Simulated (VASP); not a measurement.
# Ge2Mo (I4/mmm) in VASP: single point with LDA

Aim: the single point of Ge2Mo with LDA.

Program: VASP 6.6.1. These are calculated values, not measurements. Logs are shortened: lines on timing, memory, paths and dates and some standing lists are left out, and cuts for length are marked.

### 1 The cell of the first run

It takes space group I4/mmm (No. 139, tetragonal). Conventional cell: a = 3.276 Å, b = 3.276 Å, c = 8.128 Å, α = 90.00°, β = 90.00°, γ = 90.00°. Within 3.5 Å of Ge (site symmetry 4mm) lie 9 Ge at 2.63 to 3.28 Å and 5 Mo at 2.66 to 2.75 Å. Mo (site symmetry 4/mmm) has 10 Ge at 2.66 to 2.75 Å and 4 Mo at 3.28 Å within 3.5 Å.

### 2 Single point, LDA

Input file INCAR:

```
PREC = Accurate ; ENCUT = 500
EDIFF = 1E-6 ; ISMEAR = 0
SIGMA = 0.1 ; LREAL = F
LASPH = T ; NELM = 120
ALGO = Normal ; ISIF = 2
LWAVE = F ; LCHARG = F
NBANDS = 28 ; GGA_COMPAT = F
```

Input file KPOINTS:

```
regular mesh
0
Gamma
  18 18 18
```

Input file POSCAR:

```
Ge2Mo
1.0
   -1.6379941362      1.6379941362      4.0642207530
    1.6379941362     -1.6379941362      4.0642207530
    1.6379941362      1.6379941362     -4.0642207530
Ge Mo
2 1
Direct
    0.6620508712      0.6620508712      0.0000000000
    0.3379491288      0.3379491288      0.0000000000
    0.0000000000      0.0000000000      0.0000000000
```

Potentials or basis: VASP PAW LDA potentials, release 64 (Ge_d, Mo_sv).

Started as:

```
$ cat potpaw_LDA.64/Ge_d/POTCAR potpaw_LDA.64/Mo_sv/POTCAR > POTCAR
$ mpirun -np 1 vasp_std > vasp.out
```

OUTCAR:

```text
PREC = Accurate
   ENCUT = 500
   EDIFF = 1E-6
   ISMEAR = 0
   LREAL = F
   LASPH = T
   NELM = 120
   ISIF = 2

 ion  position               nearest neighbor table
   1  0.662  0.662  0.000-   2 2.63   3 2.66   3 2.66   3 2.66   3 2.66   2 2.72   2 2.72   2 2.72
                             2 2.72   3 2.75
   2  0.338  0.338  0.000-   1 2.63   3 2.66   3 2.66   3 2.66   3 2.66   1 2.72   1 2.72   1 2.72
                             1 2.72   3 2.75
   3  0.000  0.000  0.000-   1 2.66   1 2.66   1 2.66   2 2.66   1 2.66   2 2.66   2 2.66   2 2.66
                             1 2.75   2 2.75

  LATTYP: Found a body centered tetragonal cell.
 ALAT       =     3.2759882724
 C/A-ratio  =     2.4812181333

  Lattice vectors:

 A1 = (  -1.6379941362,   1.6379941362,   4.0642207530)
 A2 = (   1.6379941362,  -1.6379941362,   4.0642207530)
 A3 = (   1.6379941362,   1.6379941362,  -4.0642207530)

Analysis of symmetry for initial positions (statically):
=====================================================================
 Subroutine PRICEL returns:
 Original cell was already a primitive cell.

 Routine SETGRP: Setting up the symmetry group for a
 body centered tetragonal supercell.

 Subroutine GETGRP returns: Found 16 space group operations
 (whereof 16 operations were pure point group operations)
 out of a pool of 16 trial point group operations.

The static configuration has the point symmetry D_4h.

Analysis of symmetry for dynamics (positions and initial velocities):
=====================================================================
 Subroutine PRICEL returns:
 Original cell was already a primitive cell.

 Routine SETGRP: Setting up the symmetry group for a
 body centered tetragonal supercell.

 Subroutine GETGRP returns: Found 16 space group operations
 (whereof 16 operations were pure point group operations)
 out of a pool of 16 trial point group operations.

The dynamic configuration has the point symmetry D_4h.

 Subroutine INISYM returns: Found 16 space group operations
 (whereof 16 operations are pure point group operations),
 and found     1 'primitive' translations

----------------------------------------------------------------------------------------

                                     Primitive cell

  volume of cell :      43.6176

  direct lattice vectors                    reciprocal lattice vectors
    -1.637994136  1.637994136  4.064220753     0.000000000  0.305251398  0.123024813
     1.637994136 -1.637994136  4.064220753     0.305251398  0.000000000  0.123024813
     1.637994136  1.637994136 -4.064220753     0.305251398  0.305251398  0.000000000

  length of vectors
     4.678027352  4.678027352  4.678027352     0.329110195  0.329110195  0.431690667

  position of ions in fractional coordinates (direct lattice)
     0.662050871  0.662050871  0.000000000
     0.337949129  0.337949129  0.000000000
     0.000000000  0.000000000  0.000000000

  ion indices of the primitive-cell ions
   primitive index   ion index
                 1           1
                 2           2
                 3           3

----------------------------------------------------------------------------------------

 KPOINTS: regular mesh

Automatic generation of k-mesh.
 Grid dimensions read from file:
 generate k-points for:   18   18   18

 Generating k-lattice:

  Cartesian coordinates                     Fractional coordinates (reciprocal lattice)
     0.000000000  0.016958411  0.006834712     0.055555556  0.000000000  0.000000000
     0.016958411  0.000000000  0.006834712     0.000000000  0.055555556  0.000000000
     0.016958411  0.016958411  0.000000000     0.000000000  0.000000000  0.055555556

  Length of vectors
     0.018283900  0.018283900  0.023982815

  Shift w.r.t. Gamma in fractional coordinates (k-lattice)
     0.000000000  0.000000000  0.000000000

 Subroutine IBZKPT returns following result:
 ===========================================

 Found    480 irreducible k-points:

 Following reciprocal coordinates:
            Coordinates               Weight
  0.000000  0.000000  0.000000      1.000000
  0.055556 -0.000000  0.000000      8.000000
  0.111111 -0.000000  0.000000      8.000000
  0.166667  0.000000  0.000000      8.000000
  0.222222 -0.000000  0.000000      8.000000
  0.277778  0.000000  0.000000      8.000000
[... 16 lines left out ...]
 -0.277778  0.055556  0.000000     16.000000
 -0.222222  0.055556 -0.000000     16.000000
 [... further k-points ...]
   k-points           NKPTS =    480   k-points in BZ     NKDIM =    480   number of bands    NBANDS=     28
   number of dos      NEDOS =    301   number of ions     NIONS =      3
   total plane-waves  NPLWV =  46656
   dimension x,y,z NGX =    36 NGY =   36 NGZ =   36
   dimension x,y,z NGXF=    72 NGYF=   72 NGZF=   72
   ions per type =               2   1
   NGX,Y,Z   is equivalent  to a cutoff of  12.79, 12.79, 12.79 a.u.
   NGXF,Y,Z  is equivalent  to a cutoff of  25.59, 25.59, 25.59 a.u.
 SYSTEM =  unknown system
   PREC   = accura    normal or accurate (medium, high low for compatibility)
   ISTART =      0    job   : 0-new  1-cont  2-samecut
   ICHARG =      2    charge: 1-file 2-atom 10-const
   ISPIN  =      1    spin polarized calculation?
   LNONCOLLINEAR =      F non collinear calculations
   LSORBIT =      F    spin-orbit coupling
   LASPH  =      T    aspherical Exc in radial PAW
   ENCUT  =  500.0 eV  36.75 Ry    6.06 a.u.   8.53  8.53  8.53*2*pi/ulx,y,z
   NELM   =    120;   NELMIN=  2; NELMDL= -5     # of ELM steps
   EDIFF  = 0.1E-05   stopping-criterion for ELM
   LREAL  =      F    real-space projection
   EDIFFG = 0.1E-04   stopping-criterion for IOM
   NSW    =      0    number of steps for IOM
   IBRION =     -1    ionic relax: 0-MD 1-quasi-New 2-CG
   NFREE  =      0    steps in history (QN), initial steepest desc. (CG)
   ISIF   =      2    stress and relaxation
   ISYM   =      2    0-nonsym 1-usesym 2-fastsym
   POTIM  = 0.5000    time-step for ionic-motion
   TEBEG  =    0.0;   TEEND  =   0.0 temperature during run
   PSTRESS=    0.0 pullay stress
   NELECT =      42.0000    total number of electrons
   NUPDOWN=      -1.0000    fix difference up-down
   EMIN   =  10.00;   EMAX   =-10.00  energy-range for DOS
   EFERMI =   0.00;   METHOD = LEGACY
   ISMEAR =     0;   SIGMA  =   0.10  broadening in eV -4-tet -1-fermi 0-gaus
   EFERMI_NEDOS =   21; number of points for ismear=-14 and -15
   IALGO  =     38    algorithm
   IMIX   =      4    mixing-type and parameters
     AMIX     =   0.40;   BMIX     =  1.00
     AMIX_MAG =   1.60;   BMIX_MAG =  1.00
  volume/ion in A,a.u.               =      14.54        98.12
  Fermi-wavevector in a.u.,A,eV,Ry     =   1.616605  3.054941 35.557629  2.613412
  Thomas-Fermi vector in A             =   2.711164
   LORBIT       =      0    0 simple, 1 ext, 2 COOP (PROOUT), +10 PAW based schemes
   GGA     = CA    functional components
   LHFCALC =     F    Hartree Fock is set to
   AEXX    =    0.0000 exact exchange contribution
   IVDW    =     0    specifies the selected vdW correction
   LEPSILON=     F    determine dielectric tensor
   LRPA    =     F    only Hartree local field effects (RPA)
 non-spin polarized calculation
 Gauss-broadening in eV      SIGMA  =   0.10
  energy-cutoff  :      500.00
  volume of cell :       43.62
 maximum number of plane-waves:      1136
 NGX is ok and might be reduce to    36

 number of electron      42.0000002 magnetization

 Free energy of the ion-electron system (eV)
  ---------------------------------------------------
  ext. energy  EPLUGINS =         0.00000000
  ---------------------------------------------------
  free energy    TOTEN  =       -23.23081930 eV

  energy without entropy =      -23.22777939  energy(sigma->0) =      -23.22929935

 E-fermi :  10.7289     XC(G=0): -13.3213

 val. band max:       10.7283956251   @ k =  -0.4444  -0.4444   0.3889
 cond. band min:      10.7309411369   @ k =   0.3333   0.2222   0.1111
 fundamental gap:      0.0025455117
 Fermi energy:        10.7288611007

 k-point     1 :       0.0000    0.0000    0.0000
  band No.  band energies     occupation
      1     -49.7168      2.00000
      2     -24.0444      2.00000
      3     -23.9851      2.00000
      4     -23.9851      2.00000
      5     -14.0535      2.00000
      6     -14.0527      2.00000
[... 20 lines left out ...]
     27      15.7935      0.00000
     28      15.9371      0.00000

 k-point     2 :       0.0556   -0.0000    0.0000
  band No.  band energies     occupation
      1     -49.7164      2.00000
      2     -24.0438      2.00000
      3     -23.9913      2.00000
      4     -23.9845      2.00000
      5     -14.0537      2.00000
      6     -14.0517      2.00000
[... 20 lines left out ...]
     27      15.8447      0.00000
     28      16.6411      0.00000

 k-point     3 :       0.1111   -0.0000    0.0000
  band No.  band energies     occupation
      1     -49.7152      2.00000
      2     -24.0422      2.00000
      3     -24.0092      2.00000
      4     -23.9829      2.00000
      5     -14.0544      2.00000
      6     -14.0488      2.00000
[... 20 lines left out ...]
     27      16.0680      0.00000
     28      17.7355      0.00000

 k-point     4 :       0.1667    0.0000    0.0000
  band No.  band energies     occupation
      1     -49.7134      2.00000
      2     -24.0400      2.00000
      3     -24.0362      2.00000
      4     -23.9804      2.00000
      5     -14.0559      2.00000
      6     -14.0465      2.00000
[... 578 lines left out ...]
     27      18.0940      0.00000
     28      20.1882      0.00000

 k-point    23 :      -0.2778    0.0556    0.0000
  band No.  band energies     occupation
      1     -49.7083      2.00000
      2     -24.1045      2.00000
      3     -24.0321      2.00000
      4     -23.9802      2.00000
      5     -14.0674      2.00000
      6     -14.0503      2.00000
[... 20 lines left out ...]
     27      17.5023      0.00000
     28      20.5117      0.00000

 k-point    24 :      -0.2222    0.0556   -0.0000
  band No.  band energies     occupation
      1     -49.7107      2.00000
      2     -24.0693      2.00000
      3     -24.0354      2.00000
      4     -23.9835      2.00000
      5     -14.0622      2.00000
      6     -14.0445      2.00000
[... 20 lines left out ...]
     27      16.9765      0.00000
     28      20.3960      0.00000

 [... further k-points ...]

------------------------ aborting loop because EDIFF is reached ----------------------------------------

  FORCE on cell =-STRESS in cart. coord.  units (eV):
  Direction    XX          YY          ZZ          XY          YZ          ZX
  --------------------------------------------------------------------------------------
  -------------------------------------------------------------------------------------
  Total        0.2231719      0.2231719      0.2281567      0.0000000     -0.0000000      0.0000000
  in kB        8.1976278      8.1976278      8.3807315      0.0000000     -0.0000000      0.0000000
  external PRESSURE =       8.2586624 kB  Pullay stress =       0.0000000 kB

 VOLUME and BASIS-vectors are now :
 -----------------------------------------------------------------------------
  energy-cutoff  :      500.00
  volume of cell :       43.62
      direct lattice vectors                 reciprocal lattice vectors
    -1.637994136  1.637994136  4.064220753     0.000000000  0.305251398  0.123024813
     1.637994136 -1.637994136  4.064220753     0.305251398  0.000000000  0.123024813
     1.637994136  1.637994136 -4.064220753     0.305251398  0.305251398  0.000000000

 POSITION                                       TOTAL-FORCE (eV/Angst)
 -----------------------------------------------------------------------------------
      0.00000      0.00000      5.38144         0.000000      0.000000      0.015749
      0.00000      0.00000      2.74700        -0.000000     -0.000000     -0.015749
      0.00000      0.00000      0.00000        -0.000000     -0.000000      0.000000
 -----------------------------------------------------------------------------------
    total drift:                                0.000000      0.000000     -0.000000

  FREE ENERGIE OF THE ION-ELECTRON SYSTEM (eV)
  ---------------------------------------------------
  free  energy   TOTEN  =       -23.2308193045 eV

  energy  without entropy=      -23.2277793889  energy(sigma->0) =      -23.22929935
```

Run time: 24 min. Hardware: 1 thread of Oxide Virtual Turin-like, shared host; peak memory 0.53 GiB.

Results:

- Free energy: -23.2308 eV
- Pressure: 0.8 GPa
- Largest force: 0.016 eV/Å
- Band gap on the k mesh: zero (bands 21 and 22 overlap by 0.85 eV)

Forces in eV/Å, atoms in the order of the input:
```
Ge   0.000  0.000  0.016
Ge   0.000  0.000 -0.016
Mo   0.000  0.000  0.000
```
